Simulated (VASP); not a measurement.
Sr4AgRu:

```xyz
6
Lattice="4.9404 0.0000 0.0000 -2.4702 4.2785 0.0000 0.0000 0.0000 8.8986" Properties=species:S:1:pos:R:3 pbc="T T T"
Sr    0.0000    2.8523    7.2115
Sr    0.0000    2.8523    1.6872
Sr    2.4702    1.4262    1.6872
Sr    2.4702    1.4262    7.2115
Ag    0.0000    0.0000    4.4493
Ru    0.0000    0.0000    0.0000
```

The cell was generated, and may not be a known phase.

* Program: VASP 6.6.1
* Task: relaxation of cell and atoms
* Functional: PBE
* Potentials or basis: VASP PAW PBE potentials, release 64 (Sr_sv, Ag, Ru_pv)
* Cutoff: 600 eV
* k mesh: 6 × 6 × 2
* Occupations: gaussian, width 0.1 eV
* Spin: no spin polarisation

At the start: pressure 3.5 GPa; volume 31.35 Å³/atom.

How do energy, volume and symmetry change on relaxing?

Over 14 steps the energy falls by 357.2 meV/atom and the volume is 30.68 Å³/atom (-2.1 %); space group P6/mmm (No. 191, to 0.1 Å) before and after.

Step by step:
| step | energy change (eV) | largest force (eV/Å) | pressure (GPa) | volume (Å³) |
| --- | --- | --- | --- | --- |
| 1 | 0.0000 | 0.4514 | 3.51 | 188.09 |
| 2 | -0.8888 | 0.7100 | 0.14 | 206.65 |
| 3 | -1.0123 | 0.8265 | -0.78 | 214.79 |
| 4 | -1.0264 | 0.8690 | -1.10 | 217.90 |
| 5 | -1.2574 | 0.8355 | -1.16 | 212.39 |
| 6 | -1.8864 | 0.6291 | -0.97 | 195.78 |
| 7 | -1.2783 | 1.1049 | 3.89 | 162.16 |
| 8 | -2.0022 | 0.6788 | -0.12 | 186.97 |
| 9 | -2.0502 | 0.0983 | 1.48 | 174.60 |
| 10 | -2.0900 | 0.3877 | 0.72 | 179.50 |
| 11 | -2.0899 | 0.3348 | 0.87 | 178.43 |
| 12 | -2.1140 | 0.3086 | -0.29 | 185.86 |
| 13 | -2.1389 | 0.0632 | 0.16 | 182.66 |
| 14 | -2.1430 | 0.0093 | -0.04 | 184.10 |

Final structure:
```
CELL_PARAMETERS angstrom
5.53440 0.00000 0.00000
-2.76720 4.79293 0.00000
0.00000 0.00000 6.94030
ATOMIC_POSITIONS crystal
Sr 0.33333 0.66667 0.76209
Sr 0.33333 0.66667 0.23791
Sr 0.66667 0.33333 0.23791
Sr 0.66667 0.33333 0.76209
Ag 0.00000 0.00000 0.50000
Ru 0.00000 0.00000 0.00000
```

Caveat: a cell axis changed by over 15 % at a fixed basis, so the end point is rough.

The PBE cell relaxation behind this (6 atoms in its input) needed 24 min (wall time) on one MPI rank of Intel Xeon 6975P-C (Granite Rapids). The command was `mpirun -np 1 vasp_std > vasp.out`. The host was shared with other jobs, which can slow a run.
